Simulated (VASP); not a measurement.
Crystal: BAs.

```
B As
1.0
     2.12755    0.00000    0.00000
     0.00000    3.17406    0.00000
     0.00000    0.00000    4.95098
B As
1 1
Direct
  0.00000 0.50000 0.00000
  0.50000 0.50000 0.50000
```

```yaml
Program: VASP 6.6.1
Task: relaxation of cell and atoms
Functional: revPBE
Dispersion: D3(BJ)
Potentials_or_basis: VASP PAW PBE potentials, release 64 (B, As_d)
Cutoff: 560 eV
k_mesh: 12 × 8 × 6
Occupations: fermi-dirac, width 0.05 eV
Spin: no spin polarisation
```

At the start: pressure 2.8 GPa; volume 16.72 Å³/atom.

Task: Where does the relaxation end?

Result: Over 32 steps the energy falls by 742.4 meV/atom and the volume is 14.36 Å³/atom (-14.1 %); space group Pmmm (No. 47, to 0.1 Å) before and after.

The path:
| step | energy change (eV) | largest force (eV/Å) | pressure (GPa) | volume (Å³) |
| --- | --- | --- | --- | --- |
| 1 | 0.0000 | 0.0000 | 2.78 | 33.43 |
| 2 | -0.6684 | 0.0000 | -5.51 | 34.47 |
| 3 | -0.8292 | 0.0000 | -8.29 | 34.69 |
| 4 | -1.0082 | 0.0000 | -11.65 | 34.77 |
| 5 | -1.3997 | 0.0000 | 3.03 | 27.88 |
| 6 | -1.4536 | 0.0000 | 5.50 | 28.78 |
| 7 | -1.4079 | 0.0000 | -13.90 | 30.74 |
| 8 | -1.4732 | 0.0000 | -2.93 | 29.52 |
| 9 | -1.4734 | 0.0000 | -1.74 | 29.41 |
| 10 | -1.4675 | 0.0000 | 3.48 | 28.87 |
| 11 | -1.4765 | 0.0000 | 1.13 | 29.25 |
| 12 | -1.4777 | 0.0000 | -2.43 | 29.41 |
| 13 | -1.4788 | 0.0000 | -0.88 | 29.34 |
| 14 | -1.4812 | 0.0000 | 0.27 | 29.09 |
| 15 | -1.4829 | 0.0000 | 2.34 | 28.62 |
| 16 | -1.4829 | 0.0000 | 1.71 | 28.76 |
| 17 | -1.4830 | 0.0000 | 1.96 | 28.69 |
| 18 | -1.4836 | 0.0000 | 1.67 | 28.66 |
| 19 | -1.4840 | 0.0000 | 1.13 | 28.63 |
| 20 | -1.4840 | 0.0000 | 1.04 | 28.63 |
| 21 | -1.4842 | 0.0000 | 0.75 | 28.66 |
| 22 | -1.4845 | 0.0000 | -0.15 | 28.75 |
| 23 | -1.4845 | 0.0000 | -0.38 | 28.76 |
| 24 | -1.4845 | 0.0000 | -0.35 | 28.76 |
| 25 | -1.4845 | 0.0000 | -0.28 | 28.76 |
| 26 | -1.4847 | 0.0000 | -0.13 | 28.75 |
| 27 | -1.4847 | 0.0000 | 0.19 | 28.74 |
| 28 | -1.4847 | 0.0000 | 0.07 | 28.74 |
| 29 | -1.4847 | 0.0000 | -0.13 | 28.75 |
| 30 | -1.4847 | 0.0000 | -0.13 | 28.75 |
| 31 | -1.4847 | 0.0000 | -0.08 | 28.74 |
| 32 | -1.4847 | 0.0000 | 0.02 | 28.73 |

Final structure:
```cif
data_structure
_symmetry_space_group_name_H-M 'P 1'
_symmetry_Int_Tables_number 1
_cell_length_a 2.7498
_cell_length_b 2.4087
_cell_length_c 4.3369
_cell_angle_alpha 90.000
_cell_angle_beta 90.000
_cell_angle_gamma 90.000
_cell_volume 28.73
loop_
_atom_site_label
_atom_site_type_symbol
_atom_site_fract_x
_atom_site_fract_y
_atom_site_fract_z
_atom_site_occupancy
B1 B 0.00000 0.50000 0.00000 1
As1 As 0.50000 0.50000 0.50000 1
```

Caveat: a cell axis changed by over 15 % at a fixed basis, so the end point is rough; the PAW data sets were made with another functional, which shifts forces and pressure a little.

The revPBE+D3(BJ) cell relaxation behind this (2 atoms in its input) needed 4.8 min of wall time on one MPI rank of Intel Xeon 6975P-C (Granite Rapids). The command was `mpirun -np 1 vasp_std > vasp.out`. The host was shared with other jobs.
